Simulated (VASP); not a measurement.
Wanted: the native input for a VASP 6.6.1 run.

| Quantity | Value |
| --- | --- |
| Task | single point |
| Functional | PBEsol |
| Potentials or basis | VASP PAW PBE potentials, release 64 (Al, As) |
| Cutoff | 500 eV |
| k mesh | 11 × 11 × 11 |
| Occupations | fermi-dirac, width 0.05 eV |
| Spin | no spin polarisation |
| Dipole correction | no |
| Further INCAR settings | ALGO = Normal; EDIFF = 1e-06; NBANDS = 11 |

The structure of AlAs lies in POSCAR:

```
AlAs
1.0
    0.0000000000      2.8676463766      2.8676463766
    2.8676463766      0.0000000000      2.8676463766
    2.8676463766      2.8676463766      0.0000000000
Al As
1 1
Direct
    0.0000000000      0.0000000000      0.0000000000
    0.7500000000      0.7500000000      0.7500000000
```

The input as run:

INCAR

```
SYSTEM = AlAs
ALGO     = Normal         ! electronic algorithm
EDIFF    = 1E-6           ! SCF threshold, eV
ENCUT    = 500            ! plane-wave cutoff, eV
GGA      = PS             ! functional
GGA_COMPAT= .FALSE.      
ISIF     = 2              ! what is computed and relaxed
ISMEAR   = -1             ! smearing method
LASPH    = .TRUE.         ! aspherical terms in the spheres
LCHARG   = .TRUE.         ! write CHGCAR
LELF     = .TRUE.         ! ELF
LREAL    = .FALSE.        ! projectors in reciprocal space
LVHAR    = .TRUE.       
LWAVE    = .FALSE.        ! write WAVECAR
NBANDS   = 11             ! bands
NELM     = 120            ! most SCF steps
PREC     = Accurate       ! precision mode
SIGMA    = 0.05           ! smearing width, eV
```

KPOINTS

```
k-points
0
G
  11 11 11
  0 0 0
```

Potentials or basis: VASP PAW PBE potentials, release 64 (Al, As).

Launch:

```sh
$ cat potpaw_PBE.64/Al/POTCAR potpaw_PBE.64/As/POTCAR > POTCAR
$ mpirun -np 1 vasp_std > vasp.out
```

Results of the run:

| Quantity | Value |
| --- | --- |
| Pressure | -1.9 GPa |
| Band gap on the k mesh | 1.43 eV (least direct gap 1.68 eV) |

Caveat: the PAW data sets were made with another functional, which shifts forces and pressure a little; an odd mesh through Γ misses points on the zone boundary, where band edges can lie.

Wall time 20 s on 1 thread of AMD EPYC 7R43 64-Core Processor (Zen 3) (shared host), peak memory 0.15 GiB.
